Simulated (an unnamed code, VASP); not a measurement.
MgC in VASP and in the unnamed code

```
Mg C
1.0
     1.71026   -4.73331    0.00000
     1.71026    4.73331    0.00000
     0.00000    0.00000    3.44443
Mg C
2 2
Direct
  0.88000 0.12000 0.25000
  0.12000 0.88000 0.75000
  0.65100 0.34900 0.25000
  0.34900 0.65100 0.75000
```

Alike in both runs: task relaxation of cell and atoms; functional PBE; k mesh 6 × 6 × 6; occupations gaussian, width 0.1 eV; no spin polarisation.

```csv
,VASP,unnamed code
version,VASP 6.6.1,unnamed code
potentials or method,"VASP PAW PBE potentials, release 64 (Mg, C), cutoff 600 eV","scalar-relativistic, plane waves, PAW"
valence electrons in the cell,12,28
```

The unnamed code gave:

| Quantity | Value |
| --- | --- |
| gap on the k mesh at the Fermi level, each at its own relaxed structure (eV) | none |
| relaxed volume (Å³/atom) | 10.38 |
| relaxed cell length with the largest relative difference (Å) | 4.540 |

**Question.** Which values does VASP return?

**Answer.** gap on the k mesh at the Fermi level, each at its own relaxed structure (eV): none; relaxed volume (Å³/atom): 10.35; relaxed cell length with the largest relative difference (Å): 4.530.

A gap of «none» marks a metal or a gap that the smearing closes. VASP's potentials hold 12 valence electrons a cell and the unnamed code's 28, so a difference there can come from the potentials and not from the codes.

Noted on VASP's run: the volume moved by over 15 %.

Cost of the runs:

- unnamed code: 30 s of wall time on 1 thread of an Arm Neoverse V2, started by `dft run input.yaml --threads 1 --pin off --max-ram 2560MiB --backend cpu --events-out ev --progress --plain --runs-dir out`.

Each run was timed once on a host shared with other jobs, which can slow it. The unnamed code's time covers its whole relaxation, of 13 steps. The unnamed code was a development build. These times show the scale of the cost.
